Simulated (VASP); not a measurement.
# Mn (P6_3/mmc) in VASP: notebook

Mn is run at these levels: r2SCAN; tasks: single point, relaxation of cell and atoms.

Everything below comes from runs of VASP 6.6.1. Logs are shortened: lines on timing, memory, paths and dates and some standing lists are left out, and cuts for length are marked.

## 1. The cell of the first run

Symmetry: P6_3/mmc, No. 194, hexagonal system. The conventional cell has a = 2.481 Å, b = 2.481 Å, c = 8.186 Å, α = 90.00°, β = 90.00°, γ = 120.00°. Within 2.6 Å of Mn (site symmetry 3m) lie 10 Mn at 1.94 to 2.59 Å.

This isn't the form of Mn at room conditions, which is a 58-atom cubic cell.

## 2. Single point, r2SCAN

The input, POSCAR:

```
Mn
1.0
    2.4811250979      0.0000000000      0.0000000000
   -1.2405625489      2.1487173648      0.0000000000
    0.0000000000      0.0000000000      8.1861612430
Mn
4
Direct
    0.3333333333      0.6666666667      0.3682642687
    0.6666666667      0.3333333333      0.8682642687
    0.6666666667      0.3333333333      0.6317357313
    0.3333333333      0.6666666667      0.1317357313
```

The input, INCAR.step1:

```
SYSTEM = Mn
PREC = Accurate ; ENCUT = 750
ISMEAR = 0 ; SIGMA = 0.1
LREAL = .False. ; LASPH = .True.
NELM = 120 ; NBANDS = 38
GGA = PE ; ALGO = Normal
EDIFF = 1E-5 ; LWAVE = .True.
LCHARG = .False. ; GGA_COMPAT = .False.
```

The input, INCAR.step2:

```
SYSTEM = Mn
PREC = Accurate ; ENCUT = 750
EDIFF = 1E-6 ; ISMEAR = 0
SIGMA = 0.1 ; LREAL = .False.
LASPH = .True. ; NELM = 120
ALGO = Normal ; ISIF = 2
LWAVE = .False. ; LCHARG = .False.
METAGGA = R2SCAN ; LMIXTAU = .True.
NBANDS = 38 ; ISTART = 1
GGA_COMPAT = .False.
```

The input, KPOINTS:

```
Automatic mesh
0
Gamma
  6 6 4
  0 0 0
```

Potentials or basis: VASP PAW PBE potentials, release 64 (Mn_sv).

Run with:

```
> cat potpaw_PBE.64/Mn_sv/POTCAR > POTCAR
> cp INCAR.step1 INCAR
> mpirun -np 1 vasp_std > vasp.out
> cp INCAR.step2 INCAR
> mpirun -np 1 vasp_std > vasp.out
```

OUTCAR:

```text
SYSTEM = Mn
   PREC = Accurate
   ENCUT = 750
   EDIFF = 1E-6
   ISMEAR = 0
   LREAL = .False.
   LASPH = .True.
   NELM = 120
   ISIF = 2
   METAGGA = R2SCAN
   ISTART = 1

 ion  position               nearest neighbor table
   1  0.333  0.667  0.368-   4 1.94   3 2.59   3 2.59   3 2.59
   2  0.667  0.333  0.868-   3 1.94   4 2.59   4 2.59   4 2.59
   3  0.667  0.333  0.632-   2 1.94   1 2.59   1 2.59   1 2.59
   4  0.333  0.667  0.132-   1 1.94   2 2.59   2 2.59   2 2.59

  LATTYP: Found a hexagonal cell.
 ALAT       =     2.4811250979
 C/A-ratio  =     3.2993746466

  Lattice vectors:

 A1 = (   2.4811250979,   0.0000000000,   0.0000000000)
 A2 = (  -1.2405625489,   2.1487173648,   0.0000000000)
 A3 = (   0.0000000000,   0.0000000000,   8.1861612430)

Analysis of symmetry for initial positions (statically):
=====================================================================
 Subroutine PRICEL returns:
 Original cell was already a primitive cell.

 Routine SETGRP: Setting up the symmetry group for a
 hexagonal supercell.

 Subroutine GETGRP returns: Found 24 space group operations
 (whereof 12 operations were pure point group operations)
 out of a pool of 24 trial point group operations.

The static configuration has the point symmetry D_3d.
 The point group associated with its full space group is D_6h.

Analysis of symmetry for dynamics (positions and initial velocities):
=====================================================================
 Subroutine PRICEL returns:
 Original cell was already a primitive cell.

 Routine SETGRP: Setting up the symmetry group for a
 hexagonal supercell.

 Subroutine GETGRP returns: Found 24 space group operations
 (whereof 12 operations were pure point group operations)
 out of a pool of 24 trial point group operations.

The dynamic configuration has the point symmetry D_3d.
 The point group associated with its full space group is D_6h.

 Subroutine INISYM returns: Found 24 space group operations
 (whereof 12 operations are pure point group operations),
 and found     1 'primitive' translations

----------------------------------------------------------------------------------------

                                     Primitive cell

  volume of cell :      43.6424

  direct lattice vectors                    reciprocal lattice vectors
     2.481125098  0.000000000  0.000000000     0.403042959  0.232696961  0.000000000
    -1.240562549  2.148717365  0.000000000     0.000000000  0.465393921  0.000000000
     0.000000000  0.000000000  8.186161243     0.000000000  0.000000000  0.122157379

  length of vectors
     2.481125098  2.481125098  8.186161243     0.465393921  0.465393921  0.122157379

  position of ions in fractional coordinates (direct lattice)
     0.333333333  0.666666667  0.368264269
     0.666666667  0.333333333  0.868264269
     0.666666667  0.333333333  0.631735731
     0.333333333  0.666666667  0.131735731

  ion indices of the primitive-cell ions
   primitive index   ion index
                 1           1
                 2           2
                 3           3
                 4           4

----------------------------------------------------------------------------------------

 KPOINTS: Automatic mesh

Automatic generation of k-mesh.
 Grid dimensions read from file:
 generate k-points for:    6    6    4

 Generating k-lattice:

  Cartesian coordinates                     Fractional coordinates (reciprocal lattice)
     0.067173826  0.038782827  0.000000000     0.166666667  0.000000000  0.000000000
     0.000000000  0.077565654  0.000000000     0.000000000  0.166666667  0.000000000
     0.000000000  0.000000000  0.030539345     0.000000000  0.000000000  0.250000000

  Length of vectors
     0.077565654  0.077565654  0.030539345

  Shift w.r.t. Gamma in fractional coordinates (k-lattice)
     0.000000000  0.000000000  0.000000000

 Subroutine IBZKPT returns following result:
 ===========================================

 Found     21 irreducible k-points:

 Following reciprocal coordinates:
            Coordinates               Weight
  0.000000  0.000000  0.000000      1.000000
  0.166667 -0.000000  0.000000      6.000000
  0.333333  0.000000  0.000000      6.000000
  0.500000 -0.000000  0.000000      3.000000
  0.166667  0.166667  0.000000      6.000000
  0.333333  0.166667  0.000000     12.000000
[... 13 lines left out ...]
  0.333333  0.166667  0.500000     12.000000
  0.333333  0.333333  0.500000      2.000000
   k-points           NKPTS =     21   k-points in BZ     NKDIM =     21   number of bands    NBANDS=     38
   number of dos      NEDOS =    301   number of ions     NIONS =      4
   total plane-waves  NPLWV =  46080
   dimension x,y,z NGX =    24 NGY =   24 NGZ =   80
   dimension x,y,z NGXF=    48 NGYF=   48 NGZF=  160
   ions per type =               4
   NGX,Y,Z   is equivalent  to a cutoff of  16.08, 16.08, 16.25 a.u.
   NGXF,Y,Z  is equivalent  to a cutoff of  32.16, 32.16, 32.49 a.u.
 SYSTEM =  Mn
   PREC   = accura    normal or accurate (medium, high low for compatibility)
   ISTART =      1    job   : 0-new  1-cont  2-samecut
   ICHARG =      0    charge: 1-file 2-atom 10-const
   ISPIN  =      1    spin polarized calculation?
   LNONCOLLINEAR =      F non collinear calculations
   LSORBIT =      F    spin-orbit coupling
   LASPH  =      T    aspherical Exc in radial PAW
   ENCUT  =  750.0 eV  55.12 Ry    7.42 a.u.   5.54  5.54 18.28*2*pi/ulx,y,z
   NELM   =    120;   NELMIN=  2; NELMDL=  0     # of ELM steps
   EDIFF  = 0.1E-05   stopping-criterion for ELM
   LREAL  =      F    real-space projection
   EDIFFG = 0.1E-04   stopping-criterion for IOM
   NSW    =      0    number of steps for IOM
   IBRION =     -1    ionic relax: 0-MD 1-quasi-New 2-CG
   NFREE  =      0    steps in history (QN), initial steepest desc. (CG)
   ISIF   =      2    stress and relaxation
   ISYM   =      2    0-nonsym 1-usesym 2-fastsym
   POTIM  = 0.5000    time-step for ionic-motion
   TEBEG  =    0.0;   TEEND  =   0.0 temperature during run
   PSTRESS=    0.0 pullay stress
   NELECT =      60.0000    total number of electrons
   NUPDOWN=      -1.0000    fix difference up-down
   EMIN   =  10.00;   EMAX   =-10.00  energy-range for DOS
   EFERMI =   0.00;   METHOD = LEGACY
   ISMEAR =     0;   SIGMA  =   0.10  broadening in eV -4-tet -1-fermi 0-gaus
   EFERMI_NEDOS =   21; number of points for ismear=-14 and -15
   IALGO  =     38    algorithm
   IMIX   =      4    mixing-type and parameters
     AMIX     =   0.40;   BMIX     =  1.00
     AMIX_MAG =   1.60;   BMIX_MAG =  1.00
  volume/ion in A,a.u.               =      10.91        73.63
  Fermi-wavevector in a.u.,A,eV,Ry     =   1.820354  3.439970 45.085467  3.313688
  Thomas-Fermi vector in A             =   2.876947
   LORBIT       =      0    0 simple, 1 ext, 2 COOP (PROOUT), +10 PAW based schemes
   METAGGA = R2SCAN    functional components
   LHFCALC =     F    Hartree Fock is set to
   AEXX    =    0.0000 exact exchange contribution
   IVDW    =     0    specifies the selected vdW correction
   LEPSILON=     F    determine dielectric tensor
   LRPA    =     F    only Hartree local field effects (RPA)
 non-spin polarized calculation
 Gauss-broadening in eV      SIGMA  =   0.10
  energy-cutoff  :      750.00
  volume of cell :       43.64
 maximum number of plane-waves:      2089
 NGX is ok and might be reduce to    24

 number of electron      59.9999982 magnetization

 Free energy of the ion-electron system (eV)
  ---------------------------------------------------
  ext. energy  EPLUGINS =         0.00000000
  ---------------------------------------------------
  free energy    TOTEN  =       -56.08783154 eV

  energy without entropy =      -56.06032761  energy(sigma->0) =      -56.07407958

 E-fermi :  13.8055     XC(G=0): -15.1720

 val. band max:       13.7077918157   @ k =   0.0000   0.0000   0.2500
 cond. band min:      13.8151612384   @ k =   0.1667  -0.0000   0.2500
 fundamental gap:      0.1073694226
 Fermi energy:        13.8055037309

 k-point     1 :       0.0000    0.0000    0.0000
  band No.  band energies     occupation
      1     -68.7930      2.00000
      2     -68.7482      2.00000
      3     -68.4258      2.00000
      4     -68.3784      2.00000
      5     -37.1572      2.00000
      6     -36.8967      2.00000
[... 30 lines left out ...]
     37      15.3657      0.00000
     38      15.3657      0.00000

 k-point     2 :       0.1667   -0.0000    0.0000
  band No.  band energies     occupation
      1     -68.7632      2.00000
      2     -68.7237      2.00000
      3     -68.3977      2.00000
      4     -68.3560      2.00000
      5     -37.1146      2.00000
      6     -36.8868      2.00000
[... 30 lines left out ...]
     37      15.2019      0.00000
     38      15.9829      0.00000

 k-point     3 :       0.3333    0.0000    0.0000
  band No.  band energies     occupation
      1     -68.7016      2.00000
      2     -68.6760      2.00000
      3     -68.3397      2.00000
      4     -68.3126      2.00000
      5     -37.0217      2.00000
      6     -36.8771      2.00000
[... 30 lines left out ...]
     37      15.2909      0.00000
     38      15.9578      0.00000

 k-point     4 :       0.5000   -0.0000    0.0000
  band No.  band energies     occupation
      1     -68.6685      2.00000
      2     -68.6541      2.00000
      3     -68.3083      2.00000
      4     -68.2931      2.00000
      5     -36.9655      2.00000
      6     -36.8845      2.00000
[... 30 lines left out ...]
     37      16.2425      0.00000
     38      16.5377      0.00000
[... 580 lines left out ...]
      4     -68.3383      2.00000
      5     -36.9659      2.00000
      6     -36.9659      2.00000
[... 30 lines left out ...]
     37      15.5327      0.00000
     38      15.5327      0.00000

 k-point    20 :       0.3333    0.1667    0.5000
  band No.  band energies     occupation
      1     -68.6615      2.00000
      2     -68.6615      2.00000
      3     -68.3006      2.00000
      4     -68.3006      2.00000
      5     -36.9228      2.00000
      6     -36.9228      2.00000
[... 30 lines left out ...]
     37      17.3962      0.00000
     38      17.3962      0.00000

 k-point    21 :       0.3333    0.3333    0.5000
  band No.  band energies     occupation
      1     -68.6476      2.00000
      2     -68.6476      2.00000
      3     -68.2880      2.00000
      4     -68.2880      2.00000
      5     -36.9078      2.00000
      6     -36.9078      2.00000
[... 30 lines left out ...]
     37      20.9729      0.00000
     38      20.9823      0.00000

------------------------ aborting loop because EDIFF is reached ----------------------------------------

  FORCE on cell =-STRESS in cart. coord.  units (eV):
  Direction    XX          YY          ZZ          XY          YZ          ZX
  --------------------------------------------------------------------------------------
  -------------------------------------------------------------------------------------
  Total       -0.2708394     -0.2708394      0.3058435     -0.0000000      0.0000000      0.0000000
  in kB       -9.9429256     -9.9429256     11.2279797     -0.0000000      0.0000000      0.0000000
  external PRESSURE =      -2.8859571 kB  Pullay stress =       0.0000000 kB

 VOLUME and BASIS-vectors are now :
 -----------------------------------------------------------------------------
  energy-cutoff  :      750.00
  volume of cell :       43.64
      direct lattice vectors                 reciprocal lattice vectors
     2.481125098  0.000000000  0.000000000     0.403042959  0.232696961  0.000000000
    -1.240562549  2.148717365  0.000000000     0.000000000  0.465393921  0.000000000
     0.000000000  0.000000000  8.186161243     0.000000000  0.000000000  0.122157379

 POSITION                                       TOTAL-FORCE (eV/Angst)
 -----------------------------------------------------------------------------------
     -0.00000      1.43248      3.01467         0.000000      0.000000      0.153007
      1.24056      0.71624      7.10775        -0.000000      0.000000      0.153007
      1.24056      0.71624      5.17149        -0.000000     -0.000000     -0.153007
     -0.00000      1.43248      1.07841         0.000000     -0.000000     -0.153007
 -----------------------------------------------------------------------------------
    total drift:                               -0.000000      0.000000     -0.000000

  FREE ENERGIE OF THE ION-ELECTRON SYSTEM (eV)
  ---------------------------------------------------
  free  energy   TOTEN  =       -56.0878315378 eV

  energy  without entropy=      -56.0603276134  energy(sigma->0) =      -56.07407958
```

It took 3 min on 1 thread of Intel Xeon Platinum 8259CL at 2.50GHz (Skylake/Cascade Lake), shared host; peak memory 0.23 GiB.

Results:

| Item | Value |
| --- | --- |
| Free energy | -56.0878 eV |
| Pressure | -0.3 GPa |
| Largest force | 0.153 eV/Å |
| Band gap on the k mesh | zero (bands 30 and 31 overlap by 1.64 eV) |

Forces on the atoms (eV/Å):
```
Mn   0.000  0.000  0.153
Mn   0.000  0.000  0.153
Mn   0.000  0.000 -0.153
Mn   0.000  0.000 -0.153
```

Stress tensor (GPa, compression positive):
```
-0.99  0.00  0.00
 0.00 -0.99  0.00
 0.00  0.00  1.12
```

Caveat: the k points lie up to 0.49 Å⁻¹ apart, too coarse for converged energies and pressures of a metal; atoms lie so close that the PAW spheres overlap strongly, which falsifies energies and pressures; the PAW data sets were made with another functional, which shifts forces and pressure a little; the run has no spin polarisation. Spin polarisation is off, so any magnetic state and its effect on volume and gap are missing.

(Part 1 of 2 ends here.)

The gap in the log of VASP goes by the Fermi energy; the results here count the filled bands.